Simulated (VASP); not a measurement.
Wanted: the native input for a VASP 6.6.1 run.

```yaml
Task: single point
Functional: PBEsol
Potentials_or_basis: VASP PAW PBE potentials, release 64 (Fe, Ni, Pt)
Cutoff: 520 eV
k_mesh: 8 × 8 × 8
Occupations: fermi-dirac, width 0.03 eV
Spin: collinear spin, ferromagnetic start
Starting_moments: "[3.0, 1.5, 0.6, 0.6] μB"
Dipole_correction: no
Further_INCAR_settings: ALGO = Normal; EDIFF = 1e-07; NBANDS = 31
```

The structure of FeNiPt2 lies in POSCAR:

```
FeNiPt2
1.0
    3.4577742845      0.0000000000      0.0000000000
    0.0000000000      3.4577742845      0.0000000000
    0.0000000000      0.0000000000      3.2621284682
Fe Ni Pt
1 1 2
Direct
    0.0000000000      0.0000000000      0.0000000000
    0.5000000000      0.5000000000      0.0000000000
    0.5000000000      0.0000000000      0.5000000000
    0.0000000000      0.5000000000      0.5000000000
```

These files were run (other wordings do the same):

INCAR

```
SYSTEM = FeNiPt2
PREC = Accurate ; ENCUT = 520
EDIFF = 1E-7 ; ISMEAR = -1
SIGMA = 0.03 ; LREAL = .False.
LASPH = .True. ; NELM = 150
ALGO = Normal ; ISIF = 2
LWAVE = .False. ; LCHARG = .False.
ISPIN = 2 ; MAGMOM = 3 1.5 0.6 0.6
LORBIT = 11 ; LMAXMIX = 4
GGA = PS ; NBANDS = 31
```

KPOINTS

```
Automatic mesh
0
Gamma
  8 8 8
  0 0 0
```

Potentials or basis: VASP PAW PBE potentials, release 64 (Fe, Ni, Pt).

Command:

```sh
$ cat potpaw_PBE.64/Fe/POTCAR potpaw_PBE.64/Ni/POTCAR potpaw_PBE.64/Pt/POTCAR > POTCAR
$ mpirun -np 1 vasp_std > vasp.out
```

Results of the run:

The pressure is 145.0 GPa, the net moment is 2.47 μB per cell and the site moments are Fe +1.51; Ni +0.50; Pt +0.19 μB.

Caveat: the stress differs along the axes, from 141 to 147 GPa; the PAW data sets were made with another functional, which shifts forces and pressure a little.

Run time: 2.1 min on 1 thread of Intel Xeon 8259CL, on a shared host, peak memory 0.28 GiB.
